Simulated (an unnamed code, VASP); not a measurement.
One calculation of AlCo, two programs

```xyz
4
Lattice="-0.0395 2.8667 0.0441 -0.0213 0.0441 2.8709 5.6621 -0.0791 -0.0426" Properties=species:S:1:pos:R:3 pbc="T T T"
Al    1.4128    1.5372    1.4150
Al    4.2180    1.3770    1.4571
Co   -0.0401   -0.0963    0.0905
Co    2.8416   -0.0258   -0.1114
```

Change from the starting cell: cell x2, atoms moved at random (sigma 0.05 Å) and cell strained at random (1.5 %), then relaxed without symmetry.

Alike in both runs: task relaxation of cell and atoms; functional PBE; k mesh 8 × 8 × 4; occupations gaussian, width 0.2 eV; no spin polarisation.

|  | VASP | unnamed code |
| --- | --- | --- |
| version | VASP 6.6.1 | unnamed code |
| potentials or method | VASP PAW PBE potentials, release 64 (Al, Co) | scalar-relativistic, plane waves, PAW |
| plane-wave cutoff (eV) | 600 | 420 |
| valence electrons in the cell | 24 | 40 |

The unnamed code gave:

- gap on the k mesh at the Fermi level, each at its own relaxed structure (eV): none
- relaxed volume (Å³/atom): 11.61
- relaxed length of the cell vector where the two differ most in proportion (Å): 2.853

Task: Estimate VASP's values.

Result: gap on the k mesh at the Fermi level, each at its own relaxed structure (eV): none; relaxed volume (Å³/atom): 11.60; relaxed length of the cell vector where the two differ most in proportion (Å): 2.852.

A gap of «none» marks a metal or a gap that the smearing closes. VASP's potentials hold 24 valence electrons a cell and the unnamed code's 40, so a difference there can come from the potentials and not from the codes.

Cost of the runs:

- unnamed code: 61 s of wall time on 1 thread of an Arm Neoverse V2, started by `dft run input.yaml --threads 1 --pin off --max-ram 2560MiB --backend cpu --events-out ev --progress --plain --runs-dir out`.

Each run was timed once on a shared host, so it is rough. The unnamed code's time covers its whole relaxation, of 5 steps. The unnamed code was a development build.
